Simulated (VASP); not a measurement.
# Lu8Pb15 (a cell with a defect) in VASP: single point with PBE

Aim: the single point of Lu8Pb15 (a cell with a defect) with PBE.

Everything below comes from runs of VASP 6.6.1. Logs are shortened: lines on timing, memory, paths and dates and some standing lists are left out, and cuts for length are marked.

**1. The cell of the first run**

The cell holds a defect, 23 atoms: a = 7.512 Å, b = 7.512 Å, c = 14.318 Å, α = 74.79°, β = 74.79°, γ = 90.00°.

**2. Single point, PBE**

The input, INCAR:

```
PREC = Accurate
ENCUT = 520
EDIFF = 1E-6
ISMEAR = -1
SIGMA = 0.05
LREAL = False
LASPH = True
NELM = 120
ALGO = Normal
ISIF = 2
LWAVE = False
LCHARG = False
GGA = PE
NBANDS = 222
GGA_COMPAT = False
NCORE = 4
```

The input, KPOINTS:

```
Automatic mesh
0
Gamma
  2 2 1
```

The input, POSCAR:

```
Lu8Pb15
1.0
    0.0000000000      7.5116140000      0.0000002800
    7.5116140000      0.0000000000      0.0000002800
    3.7558075000      3.7558075000    -13.2959697200
Lu Pb
8 15
Direct
   -0.0837405558     -0.0879071704      0.0093923162
    0.0970829286      0.0973450561      0.4653421439
   -0.0819022404      0.3908700559      0.0049888115
    0.0800934019      0.6012503730      0.4963820112
    0.3912294133     -0.0846745668      0.0084721226
    0.6030740306      0.0801757560      0.4942587363
    0.3867023421      0.3825459784      0.0063909754
    0.5916379301      0.5915975926      0.5248882540
    0.4234279361      0.4239146491      0.3583692155
    0.2687787699      0.2668839708      0.6249089254
    0.2257830230      0.2209655497      0.8536867460
    0.1003452242      0.5823593426      0.1465132091
    0.4234454429      0.8730351050      0.3675391465
    0.2578793769      0.7992948437      0.6374287453
    0.2230168905      0.7186074520      0.8692879502
    0.5891328943      0.0985050478      0.1469119766
    0.8741574335      0.4258219626      0.3677996767
    0.7976852849      0.2563164127      0.6372837389
    0.7204253033      0.2156484338      0.8693111150
    0.5936395464      0.5901179331      0.1322644657
    1.0254149599      1.0281246306      0.2136359840
    0.7962319491      0.7969255417      0.6383359488
    0.7165541362      0.7169251617      0.8727041837
```

Potentials or basis: VASP PAW PBE potentials, release 64 (Lu, Pb_d).

On the command line:

```
cat potpaw_PBE.64/Lu/POTCAR potpaw_PBE.64/Pb_d/POTCAR > POTCAR
mpirun -np 4 vasp_std > vasp.out
```

OUTCAR:

```text
PREC = Accurate
   ENCUT = 520
   EDIFF = 1E-6
   ISMEAR = -1
   LREAL = False
   LASPH = True
   NELM = 120
   ISIF = 2
   GGA = PE

 ion  position               nearest neighbor table
   1  0.916  0.912  0.009-  11 3.21  20 3.22  19 3.25  15 3.25  12 3.28  16 3.28  23 3.36  21 3.55
                             5 3.56   3 3.58
   2  0.097  0.097  0.465-  13 3.20  17 3.20   9 3.23  22 3.24  18 3.34  14 3.35  10 3.40   6 3.62
                             4 3.63  21 3.94
   3  0.918  0.391  0.005-  16 3.18  15 3.20  11 3.24  19 3.25  20 3.26  23 3.31  12 3.32   7 3.53
                             1 3.58  21 3.74
   4  0.080  0.601  0.496-  13 3.12  22 3.18  17 3.21  18 3.21  10 3.26   9 3.32  14 3.33   8 3.58
                             2 3.63
   5  0.391  0.915  0.008-  12 3.17  19 3.20  11 3.24  20 3.25  15 3.26  23 3.32  16 3.32   7 3.50
                             1 3.56  21 3.74
   6  0.603  0.080  0.494-  17 3.12  22 3.19  13 3.21  14 3.21  10 3.27   9 3.32  18 3.33   8 3.58
                             2 3.62
   7  0.387  0.383  0.006-  12 3.20  16 3.20  15 3.23  19 3.23  11 3.24  20 3.32  23 3.33   5 3.50
                             3 3.53  21 3.86
   8  0.592  0.592  0.525-  22 3.16  17 3.17  13 3.18  10 3.20  18 3.24  14 3.24   9 3.47   6 3.58
                             4 3.58
   9  0.423  0.424  0.358-  20 3.06   2 3.23   6 3.32   4 3.32  13 3.41  17 3.42   8 3.47  10 3.55
[... 17 lines left out ...]
  18  0.798  0.256  0.637-  19 3.15   4 3.21   8 3.24   6 3.33   2 3.34  22 3.45  10 3.50  17 3.62
                            10 4.02  22 4.06
  19  0.720  0.216  0.869-  18 3.15   5 3.20   7 3.23   1 3.25   3 3.25  16 3.69  23 3.73  11 3.74
                            23 3.78  11 3.78
  20  0.594  0.590  0.132-   9 3.06   1 3.22   5 3.25   3 3.26   7 3.32  23 3.45  16 3.64  12 3.66
                            12 3.86  16 3.88
  21  0.025  0.028  0.214-   1 3.55  16 3.65  12 3.72   5 3.74   3 3.74   7 3.86   2 3.94  12 4.02
                            16 4.09
  22  0.796  0.797  0.638-  23 3.14   8 3.16   4 3.18   6 3.19   2 3.24  18 3.45  14 3.46  14 4.05
                            18 4.06
  23  0.717  0.717  0.873-  22 3.14   3 3.31   5 3.32   7 3.33   1 3.36  20 3.45  15 3.72  19 3.73
                            19 3.78  15 3.79

  LATTYP: Found a body centered tetragonal cell.
 ALAT       =     7.5116140000
 C/A-ratio  =     3.5401100216

  Lattice vectors:

 A1 = (  -3.7558075000,   3.7558065000,  13.2959700000)
 A2 = (   3.7558065000,  -3.7558075000,  13.2959700000)
 A3 = (   3.7558075000,   3.7558075000, -13.2959697200)

Analysis of symmetry for initial positions (statically):
=====================================================================
 Subroutine PRICEL returns:
 Original cell was already a primitive cell.

 Routine SETGRP: Setting up the symmetry group for a
 body centered tetragonal supercell.

 Subroutine GETGRP returns: Found  1 space group operations
 (whereof  1 operations were pure point group operations)
 out of a pool of 16 trial point group operations.

The static configuration has the point symmetry C_1 .

Analysis of symmetry for dynamics (positions and initial velocities):
=====================================================================
 Subroutine PRICEL returns:
 Original cell was already a primitive cell.

 Routine SETGRP: Setting up the symmetry group for a
 body centered tetragonal supercell.

 Subroutine GETGRP returns: Found  1 space group operations
 (whereof  1 operations were pure point group operations)
 out of a pool of 16 trial point group operations.

The dynamic configuration has the point symmetry C_1 .

 Subroutine INISYM returns: Found  1 space group operations
 (whereof  1 operations are pure point group operations),
 and found     1 'primitive' translations

----------------------------------------------------------------------------------------

                                     Primitive cell

  volume of cell :     750.2164

  direct lattice vectors                    reciprocal lattice vectors
     0.000000000  7.511614000  0.000000280    -0.000000001  0.133127180  0.037605385
     7.511614000  0.000000000  0.000000280     0.133127180 -0.000000001  0.037605385
     3.755807500  3.755807500-13.295969720     0.000000003  0.000000003 -0.075210759
[... 83 lines left out ...]
|           W    W  A    A  R    R  N    N  II  N    N   GGGG   !!!           |
|                                                                             |
|     Your reciprocal lattice and k-lattice belong to different lattice       |
|     classes:                                                                |
|                                                                             |
|        The reciprocal lattice is body-centered tetragonal,                  |
|        whereas your k-lattice is base-centered monoclinic.                  |
|                                                                             |
|     Results are often still useful ...                                      |
|                                                                             |
 -----------------------------------------------------------------------------

 WARNING: IBZKPT: internal override: KBLOWUP is changed to .FALSE.
      ... skipping the blow-up phase ...

 Subroutine IBZKPT returns following result:
 ===========================================

 Found      4 irreducible k-points:

 Following reciprocal coordinates:
            Coordinates               Weight
  0.000000  0.000000  0.000000      1.000000
  0.500000  0.000000  0.000000      1.000000
  0.000000  0.500000  0.000000      1.000000
  0.500000  0.500000  0.000000      1.000000
   k-points           NKPTS =      4   k-points in BZ     NKDIM =      4   number of bands    NBANDS=    222
   number of dos      NEDOS =    301   number of ions     NIONS =     23
   total plane-waves  NPLWV = 338688
   dimension x,y,z NGX =    56 NGY =   56 NGZ =  108
   dimension x,y,z NGXF=   112 NGYF=  112 NGZF=  216
   ions per type =               8  15
   NGX,Y,Z   is equivalent  to a cutoff of  12.39, 12.39, 12.54 a.u.
   NGXF,Y,Z  is equivalent  to a cutoff of  24.79, 24.79, 25.08 a.u.
 SYSTEM =  unknown system
   PREC   = accura    normal or accurate (medium, high low for compatibility)
   ISTART =      0    job   : 0-new  1-cont  2-samecut
   ICHARG =      2    charge: 1-file 2-atom 10-const
   ISPIN  =      1    spin polarized calculation?
   LNONCOLLINEAR =      F non collinear calculations
   LSORBIT =      F    spin-orbit coupling
   LASPH  =      T    aspherical Exc in radial PAW
   ENCUT  =  520.0 eV  38.22 Ry    6.18 a.u.  13.97 13.97 26.62*2*pi/ulx,y,z
   NELM   =    120;   NELMIN=  2; NELMDL= -5     # of ELM steps
   EDIFF  = 0.1E-05   stopping-criterion for ELM
   LREAL  =      F    real-space projection
   EDIFFG = 0.1E-04   stopping-criterion for IOM
   NSW    =      0    number of steps for IOM
   IBRION =     -1    ionic relax: 0-MD 1-quasi-New 2-CG
   NFREE  =      0    steps in history (QN), initial steepest desc. (CG)
   ISIF   =      2    stress and relaxation
   ISYM   =      2    0-nonsym 1-usesym 2-fastsym
   POTIM  = 0.5000    time-step for ionic-motion
   TEBEG  =    0.0;   TEEND  =   0.0 temperature during run
   PSTRESS=    0.0 pullay stress
   NELECT =     410.0000    total number of electrons
   NUPDOWN=      -1.0000    fix difference up-down
   EMIN   =  10.00;   EMAX   =-10.00  energy-range for DOS
   EFERMI =   0.00;   METHOD = LEGACY
   ISMEAR =    -1;   SIGMA  =   0.05  broadening in eV -4-tet -1-fermi 0-gaus
   EFERMI_NEDOS =   21; number of points for ismear=-14 and -15
   IALGO  =     38    algorithm
   IMIX   =      4    mixing-type and parameters
     AMIX     =   0.40;   BMIX     =  1.00
     AMIX_MAG =   1.60;   BMIX_MAG =  1.00
  volume/ion in A,a.u.               =      32.62       220.12
  Fermi-wavevector in a.u.,A,eV,Ry     =   1.338466  2.529334 24.374709  1.791491
  Thomas-Fermi vector in A             =   2.466934
   LORBIT       =      0    0 simple, 1 ext, 2 COOP (PROOUT), +10 PAW based schemes
   GGA     = PE    functional components
   LHFCALC =     F    Hartree Fock is set to
   AEXX    =    0.0000 exact exchange contribution
   IVDW    =     0    specifies the selected vdW correction
   LEPSILON=     F    determine dielectric tensor
   LRPA    =     F    only Hartree local field effects (RPA)
 non-spin polarized calculation
  energy-cutoff  :      520.00
  volume of cell :      750.22
 maximum number of plane-waves:     20260
 NGX is ok and might be reduce to    56
   NGX = 27   NGY = 27   NGZ = 53

 number of electron     410.0000012 magnetization

 Free energy of the ion-electron system (eV)
  ---------------------------------------------------
  ext. energy  EPLUGINS =         0.00000000
  ---------------------------------------------------
  free energy    TOTEN  =       -91.33840289 eV

  energy without entropy =      -91.26348546  energy(sigma->0) =      -91.30094418

 E-fermi :   4.6009     XC(G=0):  -9.7875

 val. band max:        4.5359067605   @ k =   0.0000   0.5000   0.0000
 cond. band min:       4.6464281752   @ k =   0.5000   0.5000   0.0000
 fundamental gap:      0.1105214148
 Fermi energy:         4.6008680906

 k-point     1 :       0.0000    0.0000    0.0000
  band No.  band energies     occupation
      1     -52.3655      2.00000
      2     -52.2295      2.00000
      3     -52.2272      2.00000
      4     -52.2225      2.00000
      5     -52.1675      2.00000
      6     -52.1634      2.00000
[... 869 lines left out ...]
    216       5.2246      0.00001
    217       5.3302      0.00000
 [bands above 217 left out]

------------------------ aborting loop because EDIFF is reached ----------------------------------------

  FORCE on cell =-STRESS in cart. coord.  units (eV):
  Direction    XX          YY          ZZ          XY          YZ          ZX
  --------------------------------------------------------------------------------------
  -------------------------------------------------------------------------------------
  Total       -1.3451948     -1.4449860     -6.4392501      1.5992603      1.7883113      1.6796798
  in kB       -2.8728252     -3.0859413    -13.7517928      3.4154128      3.8191538      3.5871582
  external PRESSURE =      -6.5701864 kB  Pullay stress =       0.0000000 kB

 VOLUME and BASIS-vectors are now :
 -----------------------------------------------------------------------------
  energy-cutoff  :      520.00
  volume of cell :      750.22
      direct lattice vectors                 reciprocal lattice vectors
     0.000000000  7.511614000  0.000000280    -0.000000001  0.133127180  0.037605385
     7.511614000  0.000000000  0.000000280     0.133127180 -0.000000001  0.037605385
     3.755807500  3.755807500-13.295969720     0.000000003  0.000000003 -0.075210759

 POSITION                                       TOTAL-FORCE (eV/Angst)
 -----------------------------------------------------------------------------------
      6.88656      6.91786     -0.12488         0.000273      0.001078      0.014947
      2.47895      2.47698     -6.18718        -0.004743     -0.002159      0.003736
      2.95480      6.91513     -0.06633        -0.005663      0.001447     -0.005342
      6.38068      2.46595     -6.59988         0.001471      0.005195      0.007590
      6.90739      2.97058     -0.11264         0.004579     -0.007081     -0.006257
      2.45859      6.38640     -6.57165         0.005429     -0.001894      0.005354
[... 15 lines left out ...]
      8.38366      8.37845     -8.48730         0.013140      0.013526     -0.010845
      8.66297      8.66019    -11.60345         0.001341     -0.002092      0.013778
 -----------------------------------------------------------------------------------
    total drift:                                0.000122      0.001530      0.000367

  FREE ENERGIE OF THE ION-ELECTRON SYSTEM (eV)
  ---------------------------------------------------
  free  energy   TOTEN  =       -91.3384028917 eV

  energy  without entropy=      -91.2634854596  energy(sigma->0) =      -91.30094418
```

Wall time 5.4 min (4 MPI ranks of Intel Xeon Platinum 8375C at 2.90GHz (Ice Lake), shared host); peak memory 0.34 GiB.

Results:

| Property | Result |
| --- | --- |
| Free energy | -91.3384 eV |
| Pressure | -0.7 GPa |
| Largest force | 0.046 eV/Å |
| Band gap on the k mesh | zero (bands 205 and 206 overlap by 0.57 eV) |

Forces on the atoms (eV/Å):
```
Lu   0.000  0.001  0.015
Lu  -0.005 -0.002  0.004
Lu  -0.006  0.001 -0.005
Lu   0.001  0.005  0.008
Lu   0.005 -0.007 -0.006
Lu   0.005 -0.002  0.005
Lu  -0.005 -0.004 -0.028
Lu  -0.005 -0.003 -0.003
Pb   0.014  0.015  0.027
Pb  -0.011 -0.011  0.000
Pb  -0.008 -0.006  0.013
Pb  -0.006  0.001 -0.017
Pb  -0.016  0.006 -0.009
Pb   0.007 -0.006 -0.013
Pb   0.008 -0.001  0.013
Pb   0.003  0.002 -0.016
Pb   0.007 -0.016 -0.007
Pb  -0.006  0.009 -0.014
Pb  -0.006  0.006  0.013
Pb  -0.006 -0.007 -0.024
Pb   0.014  0.006  0.043
Pb   0.013  0.014 -0.011
Pb   0.001 -0.002  0.014
```

Caveat: the k points lie up to 0.47 Å⁻¹ apart, too coarse for converged energies and pressures of a metal; spin-orbit coupling is left out, which moves the levels of the heavy elements.

The gap in the log of VASP goes by the Fermi energy; the results here count the filled bands.